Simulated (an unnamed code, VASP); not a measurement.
**Te4O: VASP beside the unnamed code**

The input INCAR:

```
SYSTEM = Te4O
PREC = Accurate
ENCUT = 520
EDIFF = 1E-7
ISMEAR = 0
SIGMA = 0.1
LREAL = .False.
LASPH = .True.
NELM = 100
ALGO = Normal
ISIF = 2
LWAVE = .False.
LCHARG = .True.
GGA = PE
LELF = .True.
LVHAR = .True.
NBANDS = 23
```

Contents of KPOINTS:

```
regular mesh
0
Gamma
  4 4 4
  0 0 0
```

POSCAR

```
Te4O
1.0
    5.0834862100      0.0000000000      0.0000000000
    0.0000000000      5.0834862100      0.0000000000
    0.0000000000      0.0000000000      5.0834862100
Te O
4 1
Direct
    0.0000000000      0.5000000000      0.5000000000
    0.5000000000      0.5000000000      0.0000000000
    0.5000000000      0.0000000000      0.5000000000
    0.0000000000      0.0000000000      0.0000000000
    0.5000000000      0.5000000000      0.5000000000
```

Input for the unnamed code:

```yaml
crystal:
  lattice:
    - [5.08348621, 0.0, 0.0]
    - [0.0, 5.08348621, 0.0]
    - [0.0, 0.0, 5.08348621]
  atoms:
    - { symbol: Te, position: [0.0, 0.5, 0.5] }
    - { symbol: Te, position: [0.5, 0.5, 0.0] }
    - { symbol: Te, position: [0.5, 0.0, 0.5] }
    - { symbol: Te, position: [0.0, 0.0, 0.0] }
    - { symbol: O, position: [0.5, 0.5, 0.5] }
basis:
  ecutwfc: 420
kpoints:
  mp_grid: { grid: [4, 4, 4] }
hamiltonian:
  xc: pbe
scf:
  occupations: { method: gaussian, width: 0.1 }
  lower_state_search: "off"
output:
  forces: true
  stress: true
  eigenvalues: true
```

Change from the starting cell: species swapped into the Fe4N type (Pm-3m, No. 221).

Alike in both runs: task single point; functional PBE; k mesh 4 × 4 × 4; occupations gaussian, width 0.1 eV; no spin polarisation.

|  | VASP | unnamed code |
| --- | --- | --- |
| version | VASP 6.6.1 | unnamed code |
| potentials or method | VASP PAW PBE potentials, release 64 (Te, O) | scalar-relativistic, plane waves, PAW |
| plane-wave cutoff (eV) | 520 | 420 |
| valence electrons in the cell | 30 | 70 |

VASP gave:

| Item | Value |
| --- | --- |
| gap on the k mesh at the Fermi level (eV) | none |
| pressure (GPa) | -4.8 |

Task: What did the unnamed code give for the same quantities?

Result: gap on the k mesh at the Fermi level (eV): none; pressure (GPa): -4.7.

A gap of «none» marks a metal or a gap that the smearing closes. The functional is the same, so the differences come from potentials, cutoffs and numerics. VASP's potentials hold 30 valence electrons a cell and the unnamed code's 70, so a difference there can come from the potentials and not from the codes.

Neither program's run includes spin-orbit coupling.

Time and hardware:

- unnamed code: 3.4 s of wall time on 1 thread of an Arm Neoverse V1, started by `dft run input.yaml --threads 1 --pin off --max-ram 2560MiB --backend cpu --events-out ev --progress --plain --runs-dir out`.

Each run was timed once on a shared host, so it is rough. A time includes anything else that the run computed. The unnamed code was a development build.
